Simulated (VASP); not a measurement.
# ZnS (rocksalt type) (Fm-3m) in VASP: further runs

The runs below take ZnS (rocksalt type) through single point, with LDA.

Everything below comes from runs of VASP 6.6.1. Logs are shortened: lines on timing, memory, paths and dates and some standing lists are left out, and cuts for length are marked.

### Step 1. The cell of the first run

Symmetry: Fm-3m, No. 225, cubic system. Conventional cell: a = 4.069 Å, b = 4.069 Å, c = 4.069 Å, α = 90.00°, β = 90.00°, γ = 90.00°. Within 2.7 Å of Zn (site symmetry m-3m) lie 6 S at 2.03 Å. Within 2.7 Å of S (site symmetry m-3m) lie 6 Zn at 2.03 Å.

### Step 2. Single point, LDA (8.42 Å³/atom)

INCAR

```
ALGO     = Normal         # electronic algorithm
EDIFF    = 1E-6           # SCF threshold, eV
ENCUT    = 500            # plane-wave cutoff, eV
GGA_COMPAT= F            
ISIF     = 2              # what is computed and relaxed
ISMEAR   = -1             # smearing method
LASPH    = T              # aspherical terms in the spheres
LCHARG   = F              # write CHGCAR
LREAL    = F              # projectors in reciprocal space
LWAVE    = F              # write WAVECAR
NBANDS   = 16             # bands
NELM     = 120            # most SCF steps
PREC     = Accurate       # precision mode
SIGMA    = 0.08           # smearing width, eV
```

KPOINTS

```
k-points
0
Gamma
  16 16 16
```

POSCAR

```
ZnS
1.0
    0.0000000000      2.0345793067      2.0345793067
    2.0345793067      0.0000000000      2.0345793067
    2.0345793067      2.0345793067      0.0000000000
Zn S
1 1
Direct
    0.0000000000      0.0000000000      0.0000000000
    0.5000000000      0.5000000000      0.5000000000
```

Potentials or basis: VASP PAW LDA potentials, release 64 (Zn, S).

The run is started by

```console
> cat potpaw_LDA.64/Zn/POTCAR potpaw_LDA.64/S/POTCAR > POTCAR
> mpirun -np 1 vasp_std > vasp.out
```

OUTCAR:

```text
EDIFF = 1E-6
   ENCUT = 500
   ISIF = 2
   ISMEAR = -1
   LASPH = T
   LREAL = F
   NELM = 120
   PREC = Accurate

 ion  position               nearest neighbor table
   1  0.000  0.000  0.000-   2 2.03   2 2.03   2 2.03   2 2.03   2 2.03   2 2.03
   2  0.500  0.500  0.500-   1 2.03   1 2.03   1 2.03   1 2.03   1 2.03   1 2.03

  LATTYP: Found a face centered cubic cell.
 ALAT       =     4.0691586134

  Lattice vectors:

 A1 = (   0.0000000000,   2.0345793067,   2.0345793067)
 A2 = (   2.0345793067,   0.0000000000,   2.0345793067)
 A3 = (   2.0345793067,   2.0345793067,   0.0000000000)

Analysis of symmetry for initial positions (statically):
=====================================================================
 Subroutine PRICEL returns:
 Original cell was already a primitive cell.

 Routine SETGRP: Setting up the symmetry group for a
 face centered cubic supercell.

 Subroutine GETGRP returns: Found 48 space group operations
 (whereof 48 operations were pure point group operations)
 out of a pool of 48 trial point group operations.

The static configuration has the point symmetry O_h .

Analysis of symmetry for dynamics (positions and initial velocities):
=====================================================================
 Subroutine PRICEL returns:
 Original cell was already a primitive cell.

 Routine SETGRP: Setting up the symmetry group for a
 face centered cubic supercell.

 Subroutine GETGRP returns: Found 48 space group operations
 (whereof 48 operations were pure point group operations)
 out of a pool of 48 trial point group operations.

The dynamic configuration has the point symmetry O_h .

 Subroutine INISYM returns: Found 48 space group operations
 (whereof 48 operations are pure point group operations),
 and found     1 'primitive' translations

----------------------------------------------------------------------------------------

                                     Primitive cell

  volume of cell :      16.8443

  direct lattice vectors                    reciprocal lattice vectors
     0.000000000  2.034579307  2.034579307    -0.245751050  0.245751050  0.245751050
     2.034579307  0.000000000  2.034579307     0.245751050 -0.245751050  0.245751050
     2.034579307  2.034579307  0.000000000     0.245751050  0.245751050 -0.245751050

  length of vectors
     2.877329649  2.877329649  2.877329649     0.425653304  0.425653304  0.425653304

  position of ions in fractional coordinates (direct lattice)
     0.000000000  0.000000000  0.000000000
     0.500000000  0.500000000  0.500000000

  ion indices of the primitive-cell ions
   primitive index   ion index
                 1           1
                 2           2

----------------------------------------------------------------------------------------

 KPOINTS: k-points

Automatic generation of k-mesh.
 Grid dimensions read from file:
 generate k-points for:   16   16   16

 Generating k-lattice:

  Cartesian coordinates                     Fractional coordinates (reciprocal lattice)
    -0.015359441  0.015359441  0.015359441     0.062500000  0.000000000  0.000000000
     0.015359441 -0.015359441  0.015359441     0.000000000  0.062500000  0.000000000
     0.015359441  0.015359441 -0.015359441     0.000000000  0.000000000  0.062500000

  Length of vectors
     0.026603331  0.026603331  0.026603331

  Shift w.r.t. Gamma in fractional coordinates (k-lattice)
     0.000000000  0.000000000  0.000000000

 Subroutine IBZKPT returns following result:
 ===========================================

 Found    145 irreducible k-points:

 Following reciprocal coordinates:
            Coordinates               Weight
  0.000000  0.000000  0.000000      1.000000
  0.062500  0.000000  0.000000      8.000000
  0.125000  0.000000  0.000000      8.000000
  0.187500  0.000000  0.000000      8.000000
  0.250000  0.000000  0.000000      8.000000
  0.312500  0.000000  0.000000      8.000000
[... 16 lines left out ...]
 -0.125000  0.062500  0.000000     24.000000
 -0.062500  0.062500  0.000000     12.000000
 [... further k-points ...]
   k-points           NKPTS =    145   k-points in BZ     NKDIM =    145   number of bands    NBANDS=     16
   number of dos      NEDOS =    301   number of ions     NIONS =      2
   total plane-waves  NPLWV =  13824
   dimension x,y,z NGX =    24 NGY =   24 NGZ =   24
   dimension x,y,z NGXF=    48 NGYF=   48 NGZF=   48
   ions per type =               1   1
   NGX,Y,Z   is equivalent  to a cutoff of  13.87, 13.87, 13.87 a.u.
   NGXF,Y,Z  is equivalent  to a cutoff of  27.73, 27.73, 27.73 a.u.
 SYSTEM =  unknown system
   PREC   = accura    normal or accurate (medium, high low for compatibility)
   ISTART =      0    job   : 0-new  1-cont  2-samecut
   ICHARG =      2    charge: 1-file 2-atom 10-const
   ISPIN  =      1    spin polarized calculation?
   LNONCOLLINEAR =      F non collinear calculations
   LSORBIT =      F    spin-orbit coupling
   LASPH  =      T    aspherical Exc in radial PAW
   ENCUT  =  500.0 eV  36.75 Ry    6.06 a.u.   5.25  5.25  5.25*2*pi/ulx,y,z
   NELM   =    120;   NELMIN=  2; NELMDL= -5     # of ELM steps
   EDIFF  = 0.1E-05   stopping-criterion for ELM
   LREAL  =      F    real-space projection
   EDIFFG = 0.1E-04   stopping-criterion for IOM
   NSW    =      0    number of steps for IOM
   IBRION =     -1    ionic relax: 0-MD 1-quasi-New 2-CG
   NFREE  =      0    steps in history (QN), initial steepest desc. (CG)
   ISIF   =      2    stress and relaxation
   ISYM   =      2    0-nonsym 1-usesym 2-fastsym
   POTIM  = 0.5000    time-step for ionic-motion
   TEBEG  =    0.0;   TEEND  =   0.0 temperature during run
   PSTRESS=    0.0 pullay stress
   NELECT =      18.0000    total number of electrons
   NUPDOWN=      -1.0000    fix difference up-down
   EMIN   =  10.00;   EMAX   =-10.00  energy-range for DOS
   EFERMI =   0.00;   METHOD = LEGACY
   ISMEAR =    -1;   SIGMA  =   0.08  broadening in eV -4-tet -1-fermi 0-gaus
   EFERMI_NEDOS =   21; number of points for ismear=-14 and -15
   IALGO  =     38    algorithm
   IMIX   =      4    mixing-type and parameters
     AMIX     =   0.40;   BMIX     =  1.00
     AMIX_MAG =   1.60;   BMIX_MAG =  1.00
  volume/ion in A,a.u.               =       8.42        56.84
  Fermi-wavevector in a.u.,A,eV,Ry     =   1.673713  3.162859 38.114217  2.801316
  Thomas-Fermi vector in A             =   2.758636
   LORBIT       =      0    0 simple, 1 ext, 2 COOP (PROOUT), +10 PAW based schemes
   GGA     = CA    functional components
   LHFCALC =     F    Hartree Fock is set to
   AEXX    =    0.0000 exact exchange contribution
   IVDW    =     0    specifies the selected vdW correction
   LEPSILON=     F    determine dielectric tensor
   LRPA    =     F    only Hartree local field effects (RPA)
 non-spin polarized calculation
  energy-cutoff  :      500.00
  volume of cell :       16.84
 maximum number of plane-waves:       444
 NGX is ok and might be reduce to    24

 number of electron      18.0000005 magnetization

 Free energy of the ion-electron system (eV)
  ---------------------------------------------------
  ext. energy  EPLUGINS =         0.00000000
  ---------------------------------------------------
  free energy    TOTEN  =        -1.46886688 eV

  energy without entropy =       -1.46284140  energy(sigma->0) =       -1.46585414

 E-fermi :  14.2356     XC(G=0): -14.7594

 val. band max:       14.1823252522   @ k =  -0.3125   0.1250   0.0000
 cond. band min:      14.2388590764   @ k =  -0.4375   0.5000   0.0625
 fundamental gap:      0.0565338241
 Fermi energy:        14.2356213145

 k-point     1 :       0.0000    0.0000    0.0000
  band No.  band energies     occupation
      1      -7.9402      2.00000
      2       3.5715      2.00000
      3       3.5715      2.00000
      4       3.5715      2.00000
      5       3.5835      2.00000
      6       3.5835      2.00000
[... 8 lines left out ...]
     15      27.7354      0.00000
     16      27.7354      0.00000

 k-point     2 :       0.0625    0.0000    0.0000
  band No.  band energies     occupation
      1      -7.8419      2.00000
      2       3.5302      2.00000
      3       3.5302      2.00000
      4       3.5314      2.00000
      5       3.6036      2.00000
      6       3.6036      2.00000
[... 8 lines left out ...]
     15      26.7107      0.00000
     16      26.7107      0.00000

 k-point     3 :       0.1250    0.0000    0.0000
  band No.  band energies     occupation
      1      -7.5486      2.00000
      2       3.3894      2.00000
      3       3.3894      2.00000
      4       3.4034      2.00000
      5       3.6894      2.00000
      6       3.6894      2.00000
[... 8 lines left out ...]
     15      25.3893      0.00000
     16      27.7338      0.00000

 k-point     4 :       0.1875    0.0000    0.0000
  band No.  band energies     occupation
      1      -7.0661      2.00000
      2       3.1578      2.00000
      3       3.1884      2.00000
      4       3.1884      2.00000
      5       3.8210      2.00000
      6       3.8210      2.00000
[... 8 lines left out ...]
     15      26.1434      0.00000
     16      28.2471      0.00000
[... 324 lines left out ...]
 k-point    22 :      -0.1875    0.0625    0.0000
  band No.  band energies     occupation
      1      -6.7826      2.00000
      2       2.9845      2.00000
      3       3.0434      2.00000
      4       3.1653      2.00000
      5       3.8296      2.00000
      6       3.9437      2.00000
[... 8 lines left out ...]
     15      27.6266      0.00000
     16      28.8914      0.00000

 k-point    23 :      -0.1250    0.0625    0.0000
  band No.  band energies     occupation
      1      -7.3233      2.00000
      2       3.2543      2.00000
      3       3.2886      2.00000
      4       3.3523      2.00000
      5       3.7018      2.00000
      6       3.7913      2.00000
[... 8 lines left out ...]
     15      26.4790      0.00000
     16      28.5385      0.00000

 k-point    24 :      -0.0625    0.0625    0.0000
  band No.  band energies     occupation
      1      -7.6789      2.00000
      2       3.4288      2.00000
      3       3.4647      2.00000
      4       3.4775      2.00000
      5       3.6222      2.00000
      6       3.6738      2.00000
[... 8 lines left out ...]
     15      26.6412      0.00000
     16      27.3341      0.00000

 [... further k-points ...]

------------------------ aborting loop because EDIFF is reached ----------------------------------------

  FORCE on cell =-STRESS in cart. coord.  units (eV):
  Direction    XX          YY          ZZ          XY          YZ          ZX
  --------------------------------------------------------------------------------------
  -------------------------------------------------------------------------------------
  Total       25.8758100     25.8758100     25.8758100     -0.0000000     -0.0000000     -0.0000000
  in kB     2461.2213389   2461.2213389   2461.2213389     -0.0000000     -0.0000000     -0.0000000
  external PRESSURE =    2461.2213389 kB  Pullay stress =       0.0000000 kB

 VOLUME and BASIS-vectors are now :
 -----------------------------------------------------------------------------
  energy-cutoff  :      500.00
  volume of cell :       16.84
      direct lattice vectors                 reciprocal lattice vectors
     0.000000000  2.034579307  2.034579307    -0.245751050  0.245751050  0.245751050
     2.034579307  0.000000000  2.034579307     0.245751050 -0.245751050  0.245751050
     2.034579307  2.034579307  0.000000000     0.245751050  0.245751050 -0.245751050

 POSITION                                       TOTAL-FORCE (eV/Angst)
 -----------------------------------------------------------------------------------
      0.00000      0.00000      0.00000         0.000000      0.000000      0.000000
      2.03458      2.03458      2.03458         0.000000      0.000000      0.000000
 -----------------------------------------------------------------------------------
    total drift:                                0.000000     -0.000000     -0.000000

  FREE ENERGIE OF THE ION-ELECTRON SYSTEM (eV)
  ---------------------------------------------------
  free  energy   TOTEN  =        -1.4688668789 eV

  energy  without entropy=       -1.4628414031  energy(sigma->0) =       -1.46585414
```

Run time: 52 s. Hardware: 1 thread of Intel Xeon 8259CL, shared host; peak memory 0.15 GiB.

Results:

| Item | Value |
| --- | --- |
| Free energy | -1.4689 eV |
| Pressure | 246.1 GPa |
| Band gap on the k mesh | zero (bands 9 and 10 overlap by 0.80 eV) |

Caveat: the cell stands under pressure; semilocal functionals underestimate gaps, and a narrow one can read as zero.

### Step 3. Single point, LDA (11.03 Å³/atom)

This run uses another cell than the first one, of 11.03 Å³/atom.

INCAR

```
SYSTEM = ZnS
PREC = Accurate
ENCUT = 500
EDIFF = 1E-6
ISMEAR = -1
SIGMA = 0.08
LREAL = .FALSE.
LASPH = .TRUE.
NELM = 120
ALGO = Normal
ISIF = 2
LWAVE = .FALSE.
LCHARG = .FALSE.
NBANDS = 16
GGA_COMPAT = .FALSE.
```

KPOINTS

```
Automatic mesh
0
G
  16 16 16
  0 0 0
```

POSCAR

```
ZnS
1.0
    0.0000000000      2.2256894064      2.2256894064
    2.2256894064      0.0000000000      2.2256894064
    2.2256894064      2.2256894064      0.0000000000
Zn S
1 1
Direct
    0.0000000000      0.0000000000      0.0000000000
    0.5000000000      0.5000000000      0.5000000000
```

Potentials or basis: VASP PAW LDA potentials, release 64 (Zn, S).

The run is started by

```console
> cat potpaw_LDA.64/Zn/POTCAR potpaw_LDA.64/S/POTCAR > POTCAR
> mpirun -np 1 vasp_std > vasp.out
```

OUTCAR:

```text
SYSTEM = ZnS
   PREC = Accurate
   ENCUT = 500
   EDIFF = 1E-6
   ISMEAR = -1
   LREAL = .FALSE.
   LASPH = .TRUE.
   NELM = 120
   ISIF = 2

 ion  position               nearest neighbor table
   1  0.000  0.000  0.000-   2 2.23   2 2.23   2 2.23   2 2.23   2 2.23   2 2.23
   2  0.500  0.500  0.500-   1 2.23   1 2.23   1 2.23   1 2.23   1 2.23   1 2.23

  LATTYP: Found a face centered cubic cell.
 ALAT       =     4.4513788128

  Lattice vectors:

 A1 = (   0.0000000000,   2.2256894064,   2.2256894064)
 A2 = (   2.2256894064,   0.0000000000,   2.2256894064)
 A3 = (   2.2256894064,   2.2256894064,   0.0000000000)

Analysis of symmetry for initial positions (statically):
=====================================================================
 Subroutine PRICEL returns:
 Original cell was already a primitive cell.

 Routine SETGRP: Setting up the symmetry group for a
 face centered cubic supercell.

 Subroutine GETGRP returns: Found 48 space group operations
 (whereof 48 operations were pure point group operations)
 out of a pool of 48 trial point group operations.

The static configuration has the point symmetry O_h .

Analysis of symmetry for dynamics (positions and initial velocities):
[... 160 lines left out ...]
 val. band max:        9.1693872826   @ k =  -0.2500   0.1250   0.0000
 cond. band min:       9.1847413800   @ k =   0.3750   0.3750   0.0000
 fundamental gap:      0.0153540973
 Fermi energy:         9.1727291432

 k-point     1 :       0.0000    0.0000    0.0000
  band No.  band energies     occupation
      1      -8.9206      2.00000
      2       0.8859      2.00000
      3       0.8859      2.00000
      4       0.8998      2.00000
      5       0.8998      2.00000
      6       0.8998      2.00000
[... 433 lines left out ...]
      3       0.8167      2.00000
      4       0.8509      2.00000
      5       0.9278      2.00000
      6       0.9517      2.00000
[... 8 lines left out ...]
     15      20.9054      0.00000
     16      22.5498      0.00000

 [... further k-points ...]

------------------------ aborting loop because EDIFF is reached ----------------------------------------

  FORCE on cell =-STRESS in cart. coord.  units (eV):
  Direction    XX          YY          ZZ          XY          YZ          ZX
  --------------------------------------------------------------------------------------
  -------------------------------------------------------------------------------------
  Total       10.3037960     10.3037960     10.3037960      0.0000000      0.0000000      0.0000000
  in kB      748.6591916    748.6591916    748.6591916      0.0000000      0.0000000      0.0000000
  external PRESSURE =     748.6591916 kB  Pullay stress =       0.0000000 kB

 VOLUME and BASIS-vectors are now :
 -----------------------------------------------------------------------------
  energy-cutoff  :      500.00
  volume of cell :       22.05
      direct lattice vectors                 reciprocal lattice vectors
     0.000000000  2.225689406  2.225689406    -0.224649494  0.224649494  0.224649494
     2.225689406  0.000000000  2.225689406     0.224649494 -0.224649494  0.224649494
     2.225689406  2.225689406  0.000000000     0.224649494  0.224649494 -0.224649494

 POSITION                                       TOTAL-FORCE (eV/Angst)
 -----------------------------------------------------------------------------------
      0.00000      0.00000      0.00000         0.000000      0.000000      0.000000
      2.22569      2.22569      2.22569         0.000000      0.000000     -0.000000
 -----------------------------------------------------------------------------------
    total drift:                                0.000000     -0.000000     -0.000000

  FREE ENERGIE OF THE ION-ELECTRON SYSTEM (eV)
  ---------------------------------------------------
  free  energy   TOTEN  =        -6.1594400950 eV

  energy  without entropy=       -6.1525513711  energy(sigma->0) =       -6.15599573
```

Run time: 60 s. Hardware: 1 thread of Intel Xeon 8259CL, shared host; peak memory 0.16 GiB.

What came out:

```yaml
Free_energy: -6.1594 eV
Pressure: 74.9 GPa
Band_gap_on_the_k_mesh: zero (bands 9 and 10 overlap by 0.69 eV)
```

Caveat: the cell stands under pressure; semilocal functionals underestimate gaps, and a narrow one can read as zero.

### Step 4. Single point, LDA (12.25 Å³/atom)

This run uses another cell than the first one, of 12.25 Å³/atom.

INCAR

```
ALGO     = Normal         # electronic algorithm
EDIFF    = 1E-6           # SCF threshold, eV
ENCUT    = 500            # plane-wave cutoff, eV
GGA_COMPAT= False        
ISIF     = 2              # what is computed and relaxed
ISMEAR   = -1             # smearing method
LASPH    = True           # aspherical terms in the spheres
LCHARG   = True           # write CHGCAR
LELF     = True           # ELF
LREAL    = False          # projectors in reciprocal space
LVHAR    = True         
LWAVE    = False          # write WAVECAR
NBANDS   = 16             # bands
NELM     = 120            # most SCF steps
PREC     = Accurate       # precision mode
SIGMA    = 0.08           # smearing width, eV
```

KPOINTS

```
k-points
0
Gamma
  16 16 16
```

POSCAR

```
ZnS
1.0
    0.0000000000      2.3052448240      2.3052448240
    2.3052448240      0.0000000000      2.3052448240
    2.3052448240      2.3052448240      0.0000000000
Zn S
1 1
Direct
    0.0000000000      0.0000000000      0.0000000000
    0.5000000000      0.5000000000      0.5000000000
```

The run is started by

```console
> cat potpaw_LDA.64/Zn/POTCAR potpaw_LDA.64/S/POTCAR > POTCAR
> mpirun -np 1 vasp_std > vasp.out
```

It took 64 s on 1 thread of Intel Xeon 8259CL, shared host; peak memory 0.17 GiB.

Results (log left out):

| Quantity | Value |
| --- | --- |
| Free energy | -7.0212 eV |
| Pressure | 40.4 GPa |
| Band gap on the k mesh | zero (bands 9 and 10 overlap by 0.63 eV) |

Levels at points of the mesh, in eV from the Fermi level:
```
           k point  band 7  band 8  band 9  band 10  band 11  band 12
(0.00, 0.00, 0.00)   -1.14   -1.14   -1.14     4.19     8.70     8.70
(0.50, 0.00, 0.00)   -6.53   -0.11   -0.11     3.54     4.87     4.87
(0.50, 0.50, 0.00)   -6.25   -4.04   -4.04    -0.64     4.36    14.56
```

Caveat: the cell stands under pressure; semilocal functionals underestimate gaps, and a narrow one can read as zero.

(Part 1 of 2 ends here.)

The gap in the log of VASP goes by the Fermi energy; the results here count the filled bands.